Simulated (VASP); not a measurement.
A run of VASP 6.6.1 is set up as follows.

Contents of INCAR:

```
SYSTEM = AlP
PREC = Accurate
ENCUT = 400
EDIFF = 1E-6
ISMEAR = 0
SIGMA = 0.05
LREAL = .FALSE.
LASPH = .TRUE.
NELM = 120
ALGO = Normal
ISIF = 2
LWAVE = .FALSE.
LCHARG = .FALSE.
LDIPOL = .TRUE.
IDIPOL = 3
DIPOL = 0.5 0.5 0.366
GGA = PE
IVDW = 12
NBANDS = 16
GGA_COMPAT = .FALSE.
NELMDL = -8
```

Contents of KPOINTS:

```
Automatic mesh
0
G
  9 9 1
  0 0 0
```

Contents of POSCAR:

```
AlP
1.0
    3.9263056458      0.0000000000      0.0000000000
   -1.9631528229      3.4002804323      0.0000000000
    0.0000000000      0.0000000000     17.5175017991
Al P
2 2
Direct
    0.3333333333      0.6666666667      0.2573854966
    0.3333333333      1.0000000000      0.4748109573
    0.6666666667      0.3333333333      0.2568859448
    0.0000000000      1.3333333333      0.4743114055
```

Potentials or basis: VASP PAW PBE potentials, release 64 (Al, P).

Launch:

```bash
$ cat potpaw_PBE.64/Al/POTCAR potpaw_PBE.64/P/POTCAR > POTCAR
$ mpirun -np 1 vasp_std > vasp.out
```

Problem. Predict the dispersion energy per atom.

Solution. -0.178 eV.

Problem. Predict the band gap on the k mesh.

Solution. 1.55 eV (least direct gap 1.58 eV).

Forces on the atoms (eV/Å):
```
Al   0.038 -0.043  0.101
Al  -0.039  0.043 -0.100
P   -0.156 -0.030 -0.044
P    0.156  0.030  0.044
```

Caveat: the cell differs from its parent crystal (layers slid over each other).

The PBE+D3(BJ) single point behind this (4 atoms in its input) needed 3.7 min (wall time) on one MPI rank of Intel Xeon 8481C. The host was shared with other jobs.
